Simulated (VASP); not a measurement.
Write the native input for VASP 6.6.1 that does the following.

```
Task                   : single point
Functional             : PBE
Potentials or basis    : VASP PAW PBE potentials, release 64 (W_sv, Bi_d)
Cutoff                 : 520 eV
k mesh                 : 12 × 12 × 12
Occupations            : fermi-dirac, width 0.1 eV
Spin                   : no spin polarisation
Dipole correction      : no
Further INCAR settings : ALGO = Normal; EDIFF = 1e-06; NBANDS = 22
```

The structure of BiW (zincblende type) lies in POSCAR:

```
BiW
1.0
    0.0000000000      2.8848320384      2.8848320384
    2.8848320384      0.0000000000      2.8848320384
    2.8848320384      2.8848320384      0.0000000000
W Bi
1 1
Direct
    0.0000000000      0.0000000000      0.0000000000
    0.2500000000      0.2500000000      0.2500000000
```

The input as run:

INCAR

```
SYSTEM = BiW
ALGO = Normal
EDIFF = 1E-6
ENCUT = 520
GGA = PE
ISIF = 2
ISMEAR = -1
LASPH = .TRUE.
LCHARG = .FALSE.
LREAL = .FALSE.
LWAVE = .FALSE.
NBANDS = 22
NELM = 100
PREC = Accurate
SIGMA = 0.1
```

KPOINTS

```
k-points
0
G
  12 12 12
  0 0 0
```

Potentials or basis: VASP PAW PBE potentials, release 64 (W_sv, Bi_d).

The run is started by

```sh
$ cat potpaw_PBE.64/W_sv/POTCAR potpaw_PBE.64/Bi_d/POTCAR > POTCAR
$ mpirun -np 1 vasp_std > vasp.out
```

It gave:

```
Pressure               : 38.3 GPa
Band gap on the k mesh : zero (an odd number of electrons rules out a gap without spin polarisation)
```

Caveat: the cell stands under pressure; spin-orbit coupling is left out, which moves the levels of the heavy elements.

Wall time 52 s on 1 thread of Intel(R) Xeon(R) Platinum 8259CL CPU @ 2.50GHz (Skylake/Cascade Lake), on a shared host, peak memory 0.22 GiB.
